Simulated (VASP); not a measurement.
# ZrH4 (P4_2/mcm) in VASP: relaxation of cell and atoms with PBE

Aim: the relaxation of cell and atoms of ZrH4 with PBE.

Program: VASP 6.6.1. These are calculated values, not measurements. Logs are shortened: lines on timing, memory, paths and dates and some standing lists are left out, and cuts for length are marked.

## (1) The cell of the first run

Symmetry: P4_2/mcm, No. 132, tetragonal system. Conventional cell: a = 4.466 Å, b = 4.466 Å, c = 5.900 Å, α = 90.00°, β = 90.00°, γ = 90.00°. Zr (site symmetry -42m) has 28 H at 2.72 to 3.70 Å and 2 Zr at 2.95 Å within 3.8 Å. Within 1.2 Å of H (site symmetry 2mm) lie 3 H at 0.92 to 0.98 Å. H (site symmetry m2m) has 2 H at 0.98 Å within 1.3 Å.

The cell was generated, and may not be a known phase.

## (2) Relaxation of cell and atoms, PBE

INCAR reads:

```
SYSTEM = ZrH4
PREC = Accurate
ENCUT = 500
EDIFF = 1E-7
ISMEAR = 0
SIGMA = 0.15
LREAL = .False.
LASPH = .True.
NELM = 120
ALGO = Normal
ISIF = 3
LWAVE = .False.
LCHARG = .False.
GGA = PE
IBRION = 2
NSW = 36
EDIFFG = -0.08
GGA_COMPAT = .False.
NELMIN = 4
```

KPOINTS reads:

```
Automatic mesh
0
Gamma
  3 3 2
  0 0 0
```

POSCAR reads:

```
ZrH4
1.0
    4.4660628100      0.0000000000      0.0000000000
    0.0000000000      4.4660628100      0.0000000000
    0.0000000000      0.0000000000      5.9004136600
Zr H
2 8
Direct
    0.5000000000      0.5000000000      0.7500000000
    0.5000000000      0.5000000000      0.2500000000
    0.0000000000      0.0000000000      0.4218098500
    0.0000000000      0.0000000000      0.9218098500
    0.0000000000      0.0000000000      0.0781901500
    0.0000000000      0.0000000000      0.5781901500
    0.1376102700      0.1376102700      0.5000000000
    0.8623897300      0.8623897300      0.5000000000
    0.8623897300      0.1376102700      0.0000000000
    0.1376102700      0.8623897300      0.0000000000
```

Potentials or basis: VASP PAW PBE potentials, release 64 (Zr_sv, H).

Started as:

```
cat potpaw_PBE.64/Zr_sv/POTCAR potpaw_PBE.64/H/POTCAR > POTCAR
mpirun -np 1 vasp_std > vasp.out
```

OUTCAR:

```text
SYSTEM = ZrH4
   PREC = Accurate
   ENCUT = 500
   EDIFF = 1E-7
   ISMEAR = 0
   LREAL = .False.
   LASPH = .True.
   NELM = 120
   ISIF = 3
   GGA = PE
   IBRION = 2
   NSW = 36
   EDIFFG = -0.08
   NELMIN = 4

 ion  position               nearest neighbor table
   1  0.500  0.500  0.750-   2 2.95   2 2.95
   2  0.500  0.500  0.250-   1 2.95   1 2.95
   3  0.000  0.000  0.422-
   4  0.000  0.000  0.922-
   5  0.000  0.000  0.078-
   6  0.000  0.000  0.578-
   7  0.138  0.138  0.500-
   8  0.862  0.862  0.500-
   9  0.862  0.138  0.000-
  10  0.138  0.862  0.000-

  LATTYP: Found a simple tetragonal cell.
 ALAT       =     4.4660628100
 C/A-ratio  =     1.3211667437

  Lattice vectors:

 A1 = (   4.4660628100,   0.0000000000,   0.0000000000)
 A2 = (   0.0000000000,   4.4660628100,   0.0000000000)
 A3 = (   0.0000000000,   0.0000000000,   5.9004136600)

Analysis of symmetry for initial positions (statically):
=====================================================================
 Subroutine PRICEL returns:
 Original cell was already a primitive cell.

 Routine SETGRP: Setting up the symmetry group for a
 simple tetragonal supercell.

 Subroutine GETGRP returns: Found 16 space group operations
 (whereof  8 operations were pure point group operations)
 out of a pool of 16 trial point group operations.

The static configuration has the point symmetry D_2h.
 The point group associated with its full space group is D_4h.

Analysis of symmetry for dynamics (positions and initial velocities):
=====================================================================
 Subroutine PRICEL returns:
 Original cell was already a primitive cell.

 Routine SETGRP: Setting up the symmetry group for a
 simple tetragonal supercell.

 Subroutine GETGRP returns: Found 16 space group operations
 (whereof  8 operations were pure point group operations)
 out of a pool of 16 trial point group operations.

The dynamic configuration has the point symmetry D_2h.
 The point group associated with its full space group is D_4h.

 Subroutine INISYM returns: Found 16 space group operations
 (whereof  8 operations are pure point group operations),
 and found     1 'primitive' translations

----------------------------------------------------------------------------------------

                                     Primitive cell

  volume of cell :     117.6880

  direct lattice vectors                    reciprocal lattice vectors
     4.466062810  0.000000000  0.000000000     0.223910868  0.000000000  0.000000000
     0.000000000  4.466062810  0.000000000     0.000000000  0.223910868  0.000000000
     0.000000000  0.000000000  5.900413660     0.000000000  0.000000000  0.169479643

  length of vectors
     4.466062810  4.466062810  5.900413660     0.223910868  0.223910868  0.169479643

  position of ions in fractional coordinates (direct lattice)
     0.500000000  0.500000000  0.750000000
     0.500000000  0.500000000  0.250000000
     0.000000000  0.000000000  0.421809850
     0.000000000  0.000000000  0.921809850
     0.000000000  0.000000000  0.078190150
     0.000000000  0.000000000  0.578190150
     0.137610270  0.137610270  0.500000000
     0.862389730  0.862389730  0.500000000
     0.862389730  0.137610270  0.000000000
     0.137610270  0.862389730  0.000000000

  ion indices of the primitive-cell ions
   primitive index   ion index
                 1           1
                 2           2
                 3           3
                 4           4
                 5           5
                 6           6
                 7           7
                 8           8
                 9           9
                10          10

----------------------------------------------------------------------------------------

 KPOINTS: Automatic mesh

Automatic generation of k-mesh.
 Grid dimensions read from file:
 generate k-points for:    3    3    2

 Generating k-lattice:

  Cartesian coordinates                     Fractional coordinates (reciprocal lattice)
     0.074636956  0.000000000  0.000000000     0.333333333  0.000000000  0.000000000
     0.000000000  0.074636956  0.000000000     0.000000000  0.333333333  0.000000000
     0.000000000  0.000000000  0.084739821     0.000000000  0.000000000  0.500000000

  Length of vectors
     0.074636956  0.074636956  0.084739821

  Shift w.r.t. Gamma in fractional coordinates (k-lattice)
     0.000000000  0.000000000  0.000000000

 Subroutine IBZKPT returns following result:
 ===========================================

 Found      6 irreducible k-points:

 Following reciprocal coordinates:
            Coordinates               Weight
  0.000000  0.000000  0.000000      1.000000
  0.333333  0.000000  0.000000      4.000000
  0.333333  0.333333  0.000000      4.000000
  0.000000  0.000000  0.500000      1.000000
  0.333333  0.000000  0.500000      4.000000
  0.333333  0.333333  0.500000      4.000000
   k-points           NKPTS =      6   k-points in BZ     NKDIM =      6   number of bands    NBANDS=     22
   number of dos      NEDOS =    301   number of ions     NIONS =     10
   total plane-waves  NPLWV =  62208
   dimension x,y,z NGX =    36 NGY =   36 NGZ =   48
   dimension x,y,z NGXF=    72 NGYF=   72 NGZF=   96
   ions per type =               2   8
   NGX,Y,Z   is equivalent  to a cutoff of  13.40, 13.40, 13.52 a.u.
   NGXF,Y,Z  is equivalent  to a cutoff of  26.80, 26.80, 27.05 a.u.
 SYSTEM =  ZrH4
   PREC   = accura    normal or accurate (medium, high low for compatibility)
   ISTART =      0    job   : 0-new  1-cont  2-samecut
   ICHARG =      2    charge: 1-file 2-atom 10-const
   ISPIN  =      1    spin polarized calculation?
   LNONCOLLINEAR =      F non collinear calculations
   LSORBIT =      F    spin-orbit coupling
   LASPH  =      T    aspherical Exc in radial PAW
   ENCUT  =  500.0 eV  36.75 Ry    6.06 a.u.   8.14  8.14 10.76*2*pi/ulx,y,z
   NELM   =    120;   NELMIN=  4; NELMDL= -5     # of ELM steps
   EDIFF  = 0.1E-06   stopping-criterion for ELM
   LREAL  =      F    real-space projection
   EDIFFG = -.8E-01   stopping-criterion for IOM
   NSW    =     36    number of steps for IOM
   IBRION =      2    ionic relax: 0-MD 1-quasi-New 2-CG
   NFREE  =      1    steps in history (QN), initial steepest desc. (CG)
   ISIF   =      3    stress and relaxation
   ISYM   =      2    0-nonsym 1-usesym 2-fastsym
   POTIM  = 0.5000    time-step for ionic-motion
   TEBEG  =    0.0;   TEEND  =   0.0 temperature during run
   PSTRESS=    0.0 pullay stress
   NELECT =      32.0000    total number of electrons
   NUPDOWN=      -1.0000    fix difference up-down
   EMIN   =  10.00;   EMAX   =-10.00  energy-range for DOS
   EFERMI =   0.00;   METHOD = LEGACY
   ISMEAR =     0;   SIGMA  =   0.15  broadening in eV -4-tet -1-fermi 0-gaus
   EFERMI_NEDOS =   21; number of points for ismear=-14 and -15
   IALGO  =     38    algorithm
   IMIX   =      4    mixing-type and parameters
     AMIX     =   0.40;   BMIX     =  1.00
     AMIX_MAG =   1.60;   BMIX_MAG =  1.00
  volume/ion in A,a.u.               =      11.77        79.42
  Fermi-wavevector in a.u.,A,eV,Ry     =   1.060590  2.004224 15.304524  1.124851
  Thomas-Fermi vector in A             =   2.195976
   LORBIT       =      0    0 simple, 1 ext, 2 COOP (PROOUT), +10 PAW based schemes
   GGA     = PE    functional components
   LHFCALC =     F    Hartree Fock is set to
   AEXX    =    0.0000 exact exchange contribution
   IVDW    =     0    specifies the selected vdW correction
   LEPSILON=     F    determine dielectric tensor
   LRPA    =     F    only Hartree local field effects (RPA)
 conjugate gradient relaxation of ions
 non-spin polarized calculation
 Gauss-broadening in eV      SIGMA  =   0.15
  energy-cutoff  :      500.00
  volume of cell :      117.69
 maximum number of plane-waves:      3020
 NGX is ok and might be reduce to    36

--------------------------------------- Ionic step        1  -------------------------------------------

 number of electron      32.0000003 magnetization

 Free energy of the ion-electron system (eV)
  ---------------------------------------------------
  ext. energy  EPLUGINS =         0.00000000
  ---------------------------------------------------
  free energy    TOTEN  =       -31.56336671 eV

  energy without entropy =      -31.46135703  energy(sigma->0) =      -31.51236187

------------------------ aborting loop because EDIFF is reached ----------------------------------------

  FORCE on cell =-STRESS in cart. coord.  units (eV):
  Direction    XX          YY          ZZ          XY          YZ          ZX
  --------------------------------------------------------------------------------------
  -------------------------------------------------------------------------------------
  Total       -3.2367079     -3.2367079     -3.0239468      0.0000000      0.0000000      0.0000000
  in kB      -44.0638024    -44.0638024    -41.1673216      0.0000000      0.0000000      0.0000000
  external PRESSURE =     -43.0983088 kB  Pullay stress =       0.0000000 kB
[... 113 lines left out ...]
  FREE ENERGIE OF THE ION-ELECTRON SYSTEM (eV)
  ---------------------------------------------------
  free  energy   TOTEN  =       -34.9909357095 eV

  energy  without entropy=      -34.9615246658  energy(sigma->0) =      -34.97623019

 E-fermi :   4.4405     XC(G=0):  -9.3328

 val. band max:        4.1445714842   @ k =   0.0000   0.0000   0.0000
 cond. band min:       4.8028492757   @ k =   0.3333   0.0000   0.5000
 fundamental gap:      0.6582777915
 Fermi energy:         4.4405494841

 k-point     1 :       0.0000    0.0000    0.0000
  band No.  band energies     occupation
      1     -45.3818      2.00000
      2     -45.3389      2.00000
      3     -23.5545      2.00000
      4     -23.4251      2.00000
      5     -23.4251      2.00000
      6     -23.3658      2.00000
[... 124 lines left out ...]
      6     -23.4356      2.00000
[... 14 lines left out ...]
     21       6.2711      0.00000
     22       6.6865      0.00000

 E-fermi :   5.6480     XC(G=0):  -9.9938

 val. band max:        5.1595612649   @ k =   0.3333   0.3333   0.0000
 cond. band min:       6.1373500374   @ k =   0.3333   0.3333   0.5000
 fundamental gap:      0.9777887726
 Fermi energy:         5.6480205848

 k-point     1 :       0.0000    0.0000    0.0000
  band No.  band energies     occupation
      1     -43.8723      2.00000
      2     -43.8387      2.00000
      3     -22.0613      2.00000
      4     -21.8987      2.00000
      5     -21.8987      2.00000
      6     -21.8519      2.00000
[... 124 lines left out ...]
      6     -22.0008      2.00000
[... 14 lines left out ...]
     21       8.4577      0.00000
     22       8.9699      0.00000

[... ionic steps 4 to 26 ...]

--------------------------------------- Ionic step       27  -------------------------------------------

 number of electron      31.9999998 magnetization

------------------------ aborting loop because EDIFF is reached ----------------------------------------

  FORCE on cell =-STRESS in cart. coord.  units (eV):
  Direction    XX          YY          ZZ          XY          YZ          ZX
  --------------------------------------------------------------------------------------
  -------------------------------------------------------------------------------------
  Total       -0.1962084     -0.1962084     -0.1019549     -0.0000000      0.0000000      0.0000000
  in kB       -3.7909787     -3.7909787     -1.9698885     -0.0000000      0.0000000      0.0000000
  external PRESSURE =      -3.1839486 kB  Pullay stress =       0.0000000 kB
[... 73 lines left out ...]
  energy  without entropy=      -42.1629107499  energy(sigma->0) =      -42.16291099

--------------------------------------- Ionic step       29  -------------------------------------------

 number of electron      31.9999996 magnetization

 Free energy of the ion-electron system (eV)
  ---------------------------------------------------
  ext. energy  EPLUGINS =         0.00000000
  ---------------------------------------------------
  free energy    TOTEN  =       -42.17112915 eV

  energy without entropy =      -42.17112843  energy(sigma->0) =      -42.17112879

 E-fermi :   5.8855     XC(G=0): -10.1229

 val. band max:        5.3886146118   @ k =   0.3333   0.3333   0.0000
 cond. band min:       6.3913195066   @ k =   0.3333   0.3333   0.5000
 fundamental gap:      1.0027048948
 Fermi energy:         5.8854615936

 k-point     1 :       0.0000    0.0000    0.0000
  band No.  band energies     occupation
      1     -43.6025      2.00000
      2     -43.5629      2.00000
      3     -21.8190      2.00000
      4     -21.6260      2.00000
      5     -21.6260      2.00000
      6     -21.5721      2.00000
[... 176 lines left out ...]
  FREE ENERGIE OF THE ION-ELECTRON SYSTEM (eV)
  ---------------------------------------------------
  free  energy   TOTEN  =       -42.1711291530 eV

  energy  without entropy=      -42.1711284342  energy(sigma->0) =      -42.17112879

 reached required accuracy - stopping structural energy minimisation
```

It took 11 min on 1 thread of Intel Xeon 8481C, shared host; peak memory 0.25 GiB.

Results:

| Quantity | Value |
| --- | --- |
| Free energy | -42.1711 eV |
| Relaxed volume | 8.14 Å³/atom |
| Relaxed cell | a = 3.521 Å, b = 3.521 Å, c = 6.569 Å, α = 90.00°, β = 90.00°, γ = 90.00° |
| Space group after relaxing (to 0.1 Å) | P4_2/mcm (No. 132) |
| Pressure after relaxing | 0.2 GPa |
| Largest force after relaxing | 0.047 eV/Å |
| Band gap on the k mesh | 1.00 eV (least direct gap 1.08 eV) |

Forces in eV/Å, atoms in the order of the input:
```
Zr   0.000  0.000  0.000
Zr   0.000  0.000  0.000
H    0.000  0.000  0.047
H    0.000  0.000  0.047
H    0.000  0.000 -0.047
H    0.000  0.000 -0.047
H   -0.013 -0.013  0.000
H    0.013  0.013  0.000
H    0.013 -0.013  0.000
H   -0.013  0.013  0.000
```

Final structure:
```
Zr H
1.0
     3.52098    0.00000    0.00000
     0.00000    3.52098    0.00000
     0.00000    0.00000    6.56905
Zr H
2 8
Direct
  0.50000 0.50000 0.75000
  0.50000 0.50000 0.25000
  0.00000 0.00000 0.31266
  0.00000 0.00000 0.81266
  0.00000 0.00000 0.18734
  0.00000 0.00000 0.68734
  0.28455 0.28455 0.50000
  0.71545 0.71545 0.50000
  0.71545 0.28455 0.00000
  0.28455 0.71545 0.00000
```

Caveat: the k points lie up to 0.59 Å⁻¹ apart in the final cell; the volume moved by over 15 % at a fixed basis, so the end points are rough; the relaxation stopped at a loose force limit of 0.08 eV/Å, so its end isn't a converged minimum.
